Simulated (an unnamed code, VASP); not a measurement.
**Two plane-wave programs on Cs3N**

```
Cs N
1.0
    -3.54185    3.54185    3.54185
     3.54185   -3.54185    3.54185
     3.54185    3.54185   -3.54185
Cs N
3 1
Direct
  0.00000 0.50000 0.50000
  0.50000 0.00000 0.50000
  0.50000 0.50000 0.00000
  0.00000 0.00000 0.00000
```

Alike in both runs: functional PBE; k mesh 3 × 3 × 3; occupations gaussian, width 0.15 eV; no spin polarisation.

The unnamed code relaxed the structure, and its values are those at the end. VASP's run is a single point on that final structure, the one shown.

|  | VASP | unnamed code |
| --- | --- | --- |
| version | VASP 6.6.1 | unnamed code |
| potentials or method | VASP PAW PBE potentials, release 64 (Cs_sv, N) | scalar-relativistic, plane waves, PAW |
| plane-wave cutoff (eV) | 600 | 420 |
| valence electrons in the cell | 32 | 32 |

|  | VASP | unnamed code | unnamed code less VASP |
| --- | --- | --- | --- |
| gap on the k mesh at the Fermi level (eV) | none | none | - |
| pressure (GPa) | 0.0 | 0.0 | -0.04 |

A gap of «none» marks a metal or a gap that the smearing closes. The functional is the same, so the differences come from potentials, cutoffs and numerics.

The k mesh is coarse, so the values compare programs but aren't converged. Spin-orbit coupling is off throughout.

Time and hardware:

|  | unnamed code | VASP |
| --- | --- | --- |
| wall time | 1.2 s | not given |
| run on | 1 thread | 1 core |
| processor | AMD EPYC 9R45 (Zen 5) | Intel Xeon 8259CL |
| launch command | `dft run input.yaml --threads 1 --pin off --max-ram 2560MiB --backend cpu --events-out ev --progress --plain --runs-dir out` | `mpirun -np 1 vasp_std > vasp.out` |

Each run was timed once on a host shared with other jobs, which can slow it. The unnamed code's time covers its whole relaxation, of 2 steps. The unnamed code was a development build.
